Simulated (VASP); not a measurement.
# AcSiPd (P-6m2) in VASP: a series of runs

Runs on AcSiPd. Level: PBEsol. Tasks: single point, relaxation of shape and atoms at fixed volume.

All numbers are computed with VASP 6.6.1; they aren't measurements. Logs are shortened: lines on timing, memory, paths and dates and some standing lists are left out, and cuts for length are marked.

## Step 1: The cell of the first run

It takes space group P-6m2 (No. 187, hexagonal). The conventional cell has a = 4.393 Å, b = 4.393 Å, c = 4.722 Å, α = 90.00°, β = 90.00°, γ = 120.00°. Ac (site symmetry -6m2) has 6 Pd at 3.47 Å and 6 Si at 3.47 Å and 8 Ac at 4.39 to 4.72 Å within 4.8 Å. Pd (site symmetry -6m2) has 3 Si at 2.54 Å within 3.3 Å. Si (site symmetry -6m2) has 3 Pd at 2.54 Å within 3.3 Å.

## Step 2: Single point, PBEsol (26.30 Å³/atom)

Input file INCAR:

```
SYSTEM = AcSiPd
ALGO     = Normal         ! electronic algorithm
EDIFF    = 1E-7           ! SCF threshold, eV
ENCUT    = 520            ! plane-wave cutoff, eV
GGA      = PS             ! functional
ISIF     = 2              ! what is computed and relaxed
ISMEAR   = 0              ! smearing method
LASPH    = .True.         ! aspherical terms in the spheres
LCHARG   = .True.         ! write CHGCAR
LELF     = .True.         ! ELF
LREAL    = .False.        ! projectors in reciprocal space
LVHAR    = .True.       
LWAVE    = .False.        ! write WAVECAR
NBANDS   = 20             ! bands
NELM     = 100            ! most SCF steps
PREC     = Accurate       ! precision mode
SIGMA    = 0.05           ! smearing width, eV
```

Input file KPOINTS:

```
k-points
0
Gamma
  6 6 4
  0 0 0
```

Input file POSCAR:

```
AcSiPd
1.0
    4.3926521699      0.0000000000      0.0000000000
   -2.1963260849      3.8041483691      0.0000000000
    0.0000000000      0.0000000000      4.7220629446
Ac Pd Si
1 1 1
Direct
    0.0000000000      0.0000000000      0.0000000000
    0.6666666667      0.3333333333      0.5000000000
    0.3333333333      0.6666666667      0.5000000000
```

Potentials or basis: VASP PAW PBE potentials, release 64 (Ac, Pd, Si).

The run is started by

```sh
cat potpaw_PBE.64/Ac/POTCAR potpaw_PBE.64/Pd/POTCAR potpaw_PBE.64/Si/POTCAR > POTCAR
mpirun -np 1 vasp_std > vasp.out
```

OUTCAR:

```text
SYSTEM = AcSiPd
   EDIFF = 1E-7
   ENCUT = 520
   GGA = PS
   ISIF = 2
   ISMEAR = 0
   LASPH = .True.
   LREAL = .False.
   NELM = 100
   PREC = Accurate

 ion  position               nearest neighbor table
   1  0.000  0.000  0.000-   2 3.47   2 3.47   2 3.47   2 3.47   2 3.47   2 3.47
   2  0.667  0.333  0.500-   3 2.54   3 2.54   3 2.54   1 3.47   1 3.47   1 3.47   1 3.47   1 3.47
                             1 3.47
   3  0.333  0.667  0.500-   2 2.54   2 2.54   2 2.54

  LATTYP: Found a hexagonal cell.
 ALAT       =     4.3926521699
 C/A-ratio  =     1.0749913178

  Lattice vectors:

 A1 = (   4.3926521699,   0.0000000000,   0.0000000000)
 A2 = (  -2.1963260849,   3.8041483691,   0.0000000000)
 A3 = (   0.0000000000,   0.0000000000,   4.7220629446)

Analysis of symmetry for initial positions (statically):
=====================================================================
 Subroutine PRICEL returns:
 Original cell was already a primitive cell.

 Routine SETGRP: Setting up the symmetry group for a
 hexagonal supercell.

 Subroutine GETGRP returns: Found 12 space group operations
 (whereof 12 operations were pure point group operations)
 out of a pool of 24 trial point group operations.

The static configuration has the point symmetry D_3h.

Analysis of symmetry for dynamics (positions and initial velocities):
=====================================================================
 Subroutine PRICEL returns:
 Original cell was already a primitive cell.

 Routine SETGRP: Setting up the symmetry group for a
 hexagonal supercell.

 Subroutine GETGRP returns: Found 12 space group operations
 (whereof 12 operations were pure point group operations)
 out of a pool of 24 trial point group operations.

The dynamic configuration has the point symmetry D_3h.

 Subroutine INISYM returns: Found 12 space group operations
 (whereof 12 operations are pure point group operations),
 and found     1 'primitive' translations

----------------------------------------------------------------------------------------

                                     Primitive cell

  volume of cell :      78.9071

  direct lattice vectors                    reciprocal lattice vectors
     4.392652170  0.000000000  0.000000000     0.227652899  0.131435462  0.000000000
    -2.196326085  3.804148369  0.000000000     0.000000000  0.262870925  0.000000000
     0.000000000  0.000000000  4.722062945     0.000000000  0.000000000  0.211771849

  length of vectors
     4.392652170  4.392652170  4.722062945     0.262870925  0.262870925  0.211771849

  position of ions in fractional coordinates (direct lattice)
     0.000000000  0.000000000  0.000000000
     0.666666667  0.333333333  0.500000000
     0.333333333  0.666666667  0.500000000

  ion indices of the primitive-cell ions
   primitive index   ion index
                 1           1
                 2           2
                 3           3

----------------------------------------------------------------------------------------

 KPOINTS: k-points

Automatic generation of k-mesh.
 Grid dimensions read from file:
 generate k-points for:    6    6    4

 Generating k-lattice:

  Cartesian coordinates                     Fractional coordinates (reciprocal lattice)
     0.037942150  0.021905910  0.000000000     0.166666667 -0.000000000  0.000000000
     0.000000000  0.043811821  0.000000000     0.000000000  0.166666667  0.000000000
     0.000000000  0.000000000  0.052942962     0.000000000  0.000000000  0.250000000

  Length of vectors
     0.043811821  0.043811821  0.052942962

  Shift w.r.t. Gamma in fractional coordinates (k-lattice)
     0.000000000  0.000000000  0.000000000

 Subroutine IBZKPT returns following result:
 ===========================================

 Found     21 irreducible k-points:

 Following reciprocal coordinates:
            Coordinates               Weight
  0.000000  0.000000  0.000000      1.000000
  0.166667  0.000000  0.000000      6.000000
  0.333333  0.000000  0.000000      6.000000
  0.500000 -0.000000  0.000000      3.000000
  0.166667  0.166667  0.000000      6.000000
  0.333333  0.166667  0.000000     12.000000
[... 13 lines left out ...]
  0.333333  0.166667  0.500000     12.000000
  0.333333  0.333333  0.500000      2.000000
   k-points           NKPTS =     21   k-points in BZ     NKDIM =     21   number of bands    NBANDS=     20
   number of dos      NEDOS =    301   number of ions     NIONS =      3
   total plane-waves  NPLWV =  46656
   dimension x,y,z NGX =    36 NGY =   36 NGZ =   36
   dimension x,y,z NGXF=    72 NGYF=   72 NGZF=   72
   ions per type =               1   1   1
   NGX,Y,Z   is equivalent  to a cutoff of  13.62, 13.62, 12.67 a.u.
   NGXF,Y,Z  is equivalent  to a cutoff of  27.25, 27.25, 25.35 a.u.
 SYSTEM =  AcSiPd
   PREC   = accura    normal or accurate (medium, high low for compatibility)
   ISTART =      0    job   : 0-new  1-cont  2-samecut
   ICHARG =      2    charge: 1-file 2-atom 10-const
   ISPIN  =      1    spin polarized calculation?
   LNONCOLLINEAR =      F non collinear calculations
   LSORBIT =      F    spin-orbit coupling
   LASPH  =      T    aspherical Exc in radial PAW
   ENCUT  =  520.0 eV  38.22 Ry    6.18 a.u.   8.17  8.17  8.78*2*pi/ulx,y,z
   NELM   =    100;   NELMIN=  2; NELMDL= -5     # of ELM steps
   EDIFF  = 0.1E-06   stopping-criterion for ELM
   LREAL  =      F    real-space projection
   EDIFFG = 0.1E-05   stopping-criterion for IOM
   NSW    =      0    number of steps for IOM
   IBRION =     -1    ionic relax: 0-MD 1-quasi-New 2-CG
   NFREE  =      0    steps in history (QN), initial steepest desc. (CG)
   ISIF   =      2    stress and relaxation
   ISYM   =      2    0-nonsym 1-usesym 2-fastsym
   POTIM  = 0.5000    time-step for ionic-motion
   TEBEG  =    0.0;   TEEND  =   0.0 temperature during run
   PSTRESS=    0.0 pullay stress
   NELECT =      25.0000    total number of electrons
   NUPDOWN=      -1.0000    fix difference up-down
   EMIN   =  10.00;   EMAX   =-10.00  energy-range for DOS
   EFERMI =   0.00;   METHOD = LEGACY
   ISMEAR =     0;   SIGMA  =   0.05  broadening in eV -4-tet -1-fermi 0-gaus
   EFERMI_NEDOS =   21; number of points for ismear=-14 and -15
   IALGO  =     38    algorithm
   IMIX   =      4    mixing-type and parameters
     AMIX     =   0.40;   BMIX     =  1.00
     AMIX_MAG =   1.60;   BMIX_MAG =  1.00
  volume/ion in A,a.u.               =      26.30       177.50
  Fermi-wavevector in a.u.,A,eV,Ry     =   1.116048  2.109025 16.946911  1.245563
  Thomas-Fermi vector in A             =   2.252658
   LORBIT       =      0    0 simple, 1 ext, 2 COOP (PROOUT), +10 PAW based schemes
   GGA     = PS    functional components
   LHFCALC =     F    Hartree Fock is set to
   AEXX    =    0.0000 exact exchange contribution
   IVDW    =     0    specifies the selected vdW correction
   LEPSILON=     F    determine dielectric tensor
   LRPA    =     F    only Hartree local field effects (RPA)
 non-spin polarized calculation
 Gauss-broadening in eV      SIGMA  =   0.05
  energy-cutoff  :      520.00
  volume of cell :       78.91
 maximum number of plane-waves:      2136
 NGX is ok and might be reduce to    36
   NGX = 17   NGY = 17   NGZ = 17

 number of electron      25.0000005 magnetization

 Free energy of the ion-electron system (eV)
  ---------------------------------------------------
  ext. energy  EPLUGINS =         0.00000000
  ---------------------------------------------------
  free energy    TOTEN  =       -18.55575294 eV

  energy without entropy =      -18.55167264  energy(sigma->0) =      -18.55371279

 E-fermi :   6.4791     XC(G=0): -10.3317

 val. band max:        6.4620628493   @ k =   0.3333   0.0000   0.2500
 cond. band min:       6.5260097936   @ k =   0.1667   0.1667   0.5000
 fundamental gap:      0.0639469444
 Fermi energy:         6.4791107421

 k-point     1 :       0.0000    0.0000    0.0000
  band No.  band energies     occupation
      1     -28.6161      2.00000
      2      -8.2820      2.00000
      3      -8.1657      2.00000
      4      -8.1657      2.00000
      5      -1.8653      2.00000
      6       2.6878      2.00000
[... 12 lines left out ...]
     19      10.8804      0.00000
     20      11.0021      0.00000

 k-point     2 :       0.1667    0.0000    0.0000
  band No.  band energies     occupation
      1     -28.6116      2.00000
      2      -8.3024      2.00000
      3      -8.2649      2.00000
      4      -8.1932      2.00000
      5      -1.5570      2.00000
      6       2.5197      2.00000
[... 12 lines left out ...]
     19      10.6665      0.00000
     20      11.4176      0.00000

 k-point     3 :       0.3333    0.0000    0.0000
  band No.  band energies     occupation
      1     -28.6026      2.00000
      2      -8.5538      2.00000
      3      -8.2471      2.00000
      4      -8.2304      2.00000
      5      -0.8784      2.00000
      6       2.3081      2.00000
[... 12 lines left out ...]
     19      10.9235      0.00000
     20      11.9007      0.00000

 k-point     4 :       0.5000   -0.0000    0.0000
  band No.  band energies     occupation
      1     -28.5981      2.00000
      2      -8.6703      2.00000
      3      -8.2737      2.00000
      4      -8.2128      2.00000
      5      -0.4896      2.00000
      6       2.3582      2.00000
[... 12 lines left out ...]
     19      11.2296      0.00000
     20      11.6073      0.00000

 k-point     5 :       0.1667    0.1667    0.0000
  band No.  band energies     occupation
      1     -28.6049      2.00000
      2      -8.4689      2.00000
      3      -8.2603      2.00000
      4      -8.2391      2.00000
      5      -1.0616      2.00000
      6       2.3716      2.00000
[... 12 lines left out ...]
     19      11.2677      0.00000
     20      11.6850      0.00000

 k-point     6 :       0.3333    0.1667    0.0000
  band No.  band energies     occupation
      1     -28.5981      2.00000
      2      -8.6073      2.00000
      3      -8.3444      2.00000
      4      -8.2128      2.00000
      5      -0.5157      2.00000
      6       2.4932      2.00000
[... 12 lines left out ...]
     19      11.6266      0.00000
     20      12.0146      0.00000

 k-point     7 :       0.3333    0.3333    0.0000
  band No.  band energies     occupation
      1     -28.5959      2.00000
      2      -8.5244      2.00000
      3      -8.5059      2.00000
      4      -8.2038      2.00000
      5      -0.3510      2.00000
      6       3.0029      2.00000
[... 12 lines left out ...]
     19      12.0898      0.00000
     20      12.2507      0.00000
[... 208 lines left out ...]
 k-point    17 :       0.3333    0.0000    0.5000
  band No.  band energies     occupation
      1     -28.5993      2.00000
      2      -8.4995      2.00000
      3      -8.4391      2.00000
      4      -8.2340      2.00000
      5      -0.7626      2.00000
      6       2.9455      2.00000
[... 12 lines left out ...]
     19      11.5778      0.00000
     20      11.6771      0.00000

 k-point    18 :       0.5000   -0.0000    0.5000
  band No.  band energies     occupation
      1     -28.5950      2.00000
      2      -8.6079      2.00000
      3      -8.3966      2.00000
      4      -8.2617      2.00000
      5      -0.7336      2.00000
      6       3.0050      2.00000
[... 12 lines left out ...]
     19      11.7126      0.00000
     20      11.8634      0.00000

 k-point    19 :       0.1667    0.1667    0.5000
  band No.  band energies     occupation
      1     -28.6015      2.00000
      2      -8.4604      2.00000
      3      -8.4223      2.00000
      4      -8.2433      2.00000
      5      -0.7623      2.00000
      6       2.7563      2.00000
[... 12 lines left out ...]
     19      11.7251      0.00000
     20      11.7483      0.00000

 k-point    20 :       0.3333    0.1667    0.5000
  band No.  band energies     occupation
      1     -28.5950      2.00000
      2      -8.5525      2.00000
      3      -8.3974      2.00000
      4      -8.3232      2.00000
      5      -0.6881      2.00000
      6       2.8863      2.00000
[... 12 lines left out ...]
     19      11.5424      0.00000
     20      11.8678      0.00000

 k-point    21 :       0.3333    0.3333    0.5000
  band No.  band energies     occupation
      1     -28.5928      2.00000
      2      -8.4887      2.00000
      3      -8.4607      2.00000
      4      -8.3770      2.00000
      5      -0.6038      2.00000
      6       2.6941      2.00000
[... 12 lines left out ...]
     19      11.6143      0.00000
     20      11.6530      0.00000

------------------------ aborting loop because EDIFF is reached ----------------------------------------

  FORCE on cell =-STRESS in cart. coord.  units (eV):
  Direction    XX          YY          ZZ          XY          YZ          ZX
  --------------------------------------------------------------------------------------
  -------------------------------------------------------------------------------------
  Total       -4.1809189     -4.1809189     -4.1574427     -0.0000000      0.0000000      0.0000000
  in kB      -84.8919083    -84.8919083    -84.4152315     -0.0000000      0.0000000      0.0000000
  external PRESSURE =     -84.7330160 kB  Pullay stress =       0.0000000 kB

 VOLUME and BASIS-vectors are now :
 -----------------------------------------------------------------------------
  energy-cutoff  :      520.00
  volume of cell :       78.91
      direct lattice vectors                 reciprocal lattice vectors
     4.392652170  0.000000000  0.000000000     0.227652899  0.131435462  0.000000000
    -2.196326085  3.804148369  0.000000000     0.000000000  0.262870925  0.000000000
     0.000000000  0.000000000  4.722062945     0.000000000  0.000000000  0.211771849

 POSITION                                       TOTAL-FORCE (eV/Angst)
 -----------------------------------------------------------------------------------
      0.00000      0.00000      0.00000        -0.000000      0.000000      0.000000
      2.19633      1.26805      2.36103        -0.000000     -0.000000      0.000000
     -0.00000      2.53610      2.36103         0.000000      0.000000      0.000000
 -----------------------------------------------------------------------------------
    total drift:                               -0.000000      0.000000      0.000000

  FREE ENERGIE OF THE ION-ELECTRON SYSTEM (eV)
  ---------------------------------------------------
  free  energy   TOTEN  =       -18.5557529359 eV

  energy  without entropy=      -18.5516726408  energy(sigma->0) =      -18.55371279
```

It took 18 s on 1 thread of Intel Xeon 6975P-C (Granite Rapids), shared host; peak memory 0.23 GiB.

Results:

```yaml
Free_energy: -18.5558 eV
Pressure: -8.5 GPa
Band_gap_on_the_k_mesh: zero (an odd number of electrons rules out a gap without spin polarisation)
```

Caveat: the cell stands under tension; the PAW data sets were made with another functional, which shifts forces and pressure a little; spin-orbit coupling is left out, which moves the levels of the heavy elements.

(Continued in part 2 of 2.)

The gap in the log of VASP goes by the Fermi energy; the results here count the filled bands.